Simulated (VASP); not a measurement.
Here is a VASP 6.6.1 calculation.

INCAR

```
SYSTEM = Na3Lu
  ALGO = Normal
  EDIFF = 1E-6
  ENCUT = 1130
  GGA = CA
  GGA_COMPAT = .FALSE.
  ISIF = 2
  ISMEAR = -1
  LASPH = .TRUE.
  LCHARG = .FALSE.
  LREAL = .FALSE.
  LWAVE = .FALSE.
  NBANDS = 34
  NELM = 120
  PREC = Accurate
  SIGMA = 0.1
```

The input KPOINTS:

```
k-points
0
G
  4 4 4
  0 0 0
```

POSCAR

```
Na3Lu
1.0
    4.9690515622      0.0000000000      0.0000000000
    0.0000000000      4.9690515622      0.0000000000
    0.0000000000      0.0000000000      4.9690515622
Na Lu
3 1
Direct
    0.0000000000      0.0000000000      0.0000000000
    0.0000000000      0.5000000000      0.5000000000
    0.5000000000      0.0000000000      0.5000000000
    0.5000000000      0.5000000000      0.0000000000
```

Potentials or basis: VASP PAW PBE potentials, release 64 (Na_sv, Lu).

Launch:

```sh
$ cat potpaw_PBE.64/Na_sv/POTCAR potpaw_PBE.64/Lu/POTCAR > POTCAR
$ mpirun -np 1 vasp_std > vasp.out
```

Question: What does it give for the pressure?

Answer: -0.2 GPa.

Question: What does it give for the band gap on the k mesh?

Answer: Zero (bands 26 and 27 overlap by 0.92 eV).

Caveat: the PAW data sets were made with another functional, which shifts forces and pressure a little; spin-orbit coupling is left out, which moves the levels of the heavy elements.

Run time: the LDA single point behind this (4 atoms in its input) took 62 s (wall time) on one MPI rank of Intel Xeon 6975P-C (Granite Rapids). The host was shared with other jobs, which can slow a run.
